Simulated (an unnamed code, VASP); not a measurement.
Two plane-wave programs on Si4O

The input INCAR:

```
SYSTEM = Si4O
PREC = Accurate
ENCUT = 520
EDIFF = 1E-7
ISMEAR = 0
SIGMA = 0.05
LREAL = .False.
LASPH = .True.
NELM = 150
ALGO = Normal
ISIF = 2
LWAVE = .False.
LCHARG = .True.
ISPIN = 2
MAGMOM = 0 0 0 0 2
LORBIT = 11
LDIPOL = .True.
IDIPOL = 3
DIPOL = 0.5 0.5 0.326
GGA = PE
IVDW = 12
LELF = .True.
LVHAR = .True.
LVACPOTAV = .True.
NBANDS = 23
```

Contents of KPOINTS:

```
Automatic mesh
0
Gamma
  7 7 1
  0 0 0
```

POSCAR

```
Si4O
1.0
    3.8333442603      0.0000000000      0.0000000000
    0.0000000000      3.8333442603      0.0000000000
    0.0000000000      0.0000000000     21.2034818054
Si O
4 1
Direct
    0.0000000000      0.5000000000      0.1886482624
    0.0000000000      0.0000000000      0.2525666261
    0.5000000000      0.0000000000      0.3191936744
    0.5000000000      0.5000000000      0.3821769405
    0.7500000000      0.5000000000      0.4859334849
```

Input for the unnamed code:

```yaml
crystal:
  lattice:
    - [3.8333442603, 0.0, 0.0]
    - [0.0, 3.8333442603, 0.0]
    - [0.0, 0.0, 21.2034818054]
  atoms:
    - { symbol: Si, position: [0.0, 0.5, 0.1886482624] }
    - { symbol: Si, position: [0.0, 0.0, 0.2525666261] }
    - { symbol: Si, position: [0.5, 0.0, 0.3191936744] }
    - { symbol: Si, position: [0.5, 0.5, 0.3821769405] }
    - { symbol: O, position: [0.75, 0.5, 0.4859334849], spin: 2.0 }
basis:
  ecutwfc: 420
kpoints:
  mp_grid: { grid: [7, 7, 1] }
hamiltonian:
  xc: pbe
  pseudopotentials: { kind: paw, paw: { folder: soft_1 } }
  dispersion: d3bj
scf:
  occupations: { method: gaussian, width: 0.05 }
output:
  forces: true
  eigenvalues: true
  populations: true
magnetization:
  spin_polarized: true
efield:
  axis: 3
  dipole_correction: true
  ramp_width: 0.04
```

Alike in both runs: task single point; functional PBE; dispersion D3(BJ); k mesh 7 × 7 × 1; occupations gaussian, width 0.05 eV; collinear spin.

|  | VASP | unnamed code |
| --- | --- | --- |
| version | VASP 6.6.1 | unnamed code |
| potentials or method | VASP PAW PBE potentials, release 64 (Si, O) | scalar-relativistic, plane waves, PAW |
| plane-wave cutoff (eV) | 520 | 420 |
| valence electrons in the cell | 22 | 22 |

The unnamed code gave:

* gap on the k mesh at the Fermi level (eV): none
* rms of the force components (eV/Å): 1.211
* net moment per atom (μB): 0.20
* size of the moment on the site where the two differ most (μB): 1.03
* work function, face that differs most (eV): 7.87

Problem. Estimate VASP's values.

Solution. gap on the k mesh at the Fermi level (eV): none; rms of the force components (eV/Å): 1.202; net moment per atom (μB): 0.20; size of the moment on the site where the two differ most (μB): 0.89; work function, face that differs most (eV): 7.86.

Site moments also hang on the region over which each program counts them. Atom by atom the forces differ by 0.009 eV/Å (rms over components). A gap of «none» marks a metal or a gap that the smearing closes.

Time and hardware:

|  | unnamed code | VASP |
| --- | --- | --- |
| wall time | 115 s | not given |
| run on | 1 thread | 1 core |
| processor | Arm Neoverse N1 | Intel Xeon 6975P-C (Granite Rapids) |
| launch command | `dft run input.yaml --threads 1 --pin off --max-ram 3072MiB --backend cpu --events-out ev --progress --plain --runs-dir out` | `mpirun -np 1 vasp_std > vasp.out` |

Each time is that of a single run on a host shared with other jobs, which can slow it. A time includes anything else that the run computed. The unnamed code was a development build.
